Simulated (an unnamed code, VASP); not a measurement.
## SnBi2O5: VASP beside the unnamed code

```xyz
16
Lattice="2.0000 -5.6000 0.0000 2.0000 5.6000 0.0000 0.0000 0.0000 11.5000" Properties=species:S:1:pos:R:3 pbc="T T T"
Sn    2.0000    3.4720    2.8750
Sn    2.0000   -3.4720    8.6250
Bi    2.0000   -4.0880    5.0025
Bi    2.0000   -4.0880    0.7475
Bi    2.0000    4.0880   10.7525
Bi    2.0000    4.0880    6.4975
O     2.0000    2.1056    4.9450
O     2.0000    5.0624    4.4045
O     2.0000    2.1056    0.8050
O     2.0000    5.0624    1.3455
O     2.0000   -2.9680    2.8750
O     2.0000   -2.1056   10.6950
O     2.0000   -5.0624   10.1545
O     2.0000   -2.1056    6.5550
O     2.0000   -5.0624    7.0955
O     2.0000    2.9680    8.6250
```

Alike in both runs: task relaxation of cell and atoms; functional PBE; k mesh 3 × 3 × 1; occupations gaussian, width 0.15 eV; no spin polarisation.

|  | VASP | unnamed code |
| --- | --- | --- |
| version | VASP 6.6.1 | unnamed code |
| potentials or method | VASP PAW PBE potentials, release 64 (Sn_d, Bi_d, O) | scalar-relativistic, plane waves, PAW |
| plane-wave cutoff (eV) | 600 | 420 |
| valence electrons in the cell | 148 | 148 |

```csv
,VASP,unnamed code,unnamed code less VASP
"gap on the k mesh at the Fermi level, each at its own relaxed structure (eV)",1.86,1.93,+0.069
relaxed volume (Å³/atom),17.42,17.43,+0.005
relaxed length of the cell vector where the two differ most in proportion (Å),6.491,6.519,+0.0272
```

The k mesh is coarse, so the values compare programs but aren't converged. Spin-orbit coupling is off throughout.

Time and hardware:

- unnamed code: 59 s of wall time on 1 thread of an Intel Xeon 6975P-C (Granite Rapids), started by `dft run input.yaml --threads 1 --pin off --max-ram 2560MiB --backend cpu --events-out ev --progress --plain --runs-dir out`.

Each run was timed once on a host shared with other jobs, which can slow it. The unnamed code's time covers its whole relaxation, of 14 steps. The unnamed code was a development build. These times show the scale of the cost.
